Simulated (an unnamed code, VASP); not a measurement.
TaN: VASP beside the unnamed code

```xyz
4
Lattice="3.6630 0.0000 0.0000 0.0000 3.6630 0.0000 0.0000 0.0000 4.5605" Properties=species:S:1:pos:R:3 pbc="T T T"
Ta    0.0000    1.8315    0.0000
Ta    1.8315    0.0000    2.2802
N     0.0000    0.0000    1.1401
N     0.0000    0.0000    3.4204
```

Alike in both runs: task single point; functional PBE0; k mesh 4 × 4 × 4; occupations fermi-dirac, width 0.05 eV; no spin polarisation.

|  | VASP | unnamed code |
| --- | --- | --- |
| version | VASP 6.6.1 | unnamed code |
| potentials or method | VASP PAW PBE potentials, release 64 (Ta_pv, N) | unnamed-code PAW |
| plane-wave cutoff (eV) | 520 | 420 |
| valence electrons in the cell | 32 | 36 |

The unnamed code gave:

| Item | Value |
| --- | --- |
| gap on the k mesh at the Fermi level (eV) | none |
| pressure (GPa) | -24.8 |
| traceless stress, the component that is largest in VASP (GPa) | 31.32 |

Question: Estimate VASP's values.

Answer: gap on the k mesh at the Fermi level (eV): none; pressure (GPa): -25.1; traceless stress, the component that is largest in VASP (GPa): 30.97.

A gap of «none» marks a metal or a gap that the smearing closes. VASP's potentials hold 32 valence electrons a cell and the unnamed code's 36, so a difference there can come from the potentials and not from the codes.

The k mesh is coarse, so the values compare programs but aren't converged. Neither program's run includes spin-orbit coupling.

Run times:

- unnamed code: 26 s of wall time on 2 threads of an Arm Neoverse V2, started by `dft run input.yaml --threads 2 --pin off --max-ram 5632MiB --backend cpu --events-out ev --progress --plain --runs-dir out`.

Each run was timed once on a host shared with other jobs, which can slow it. A time includes anything else that the run computed. The unnamed code was a development build. These times show the scale of the cost.
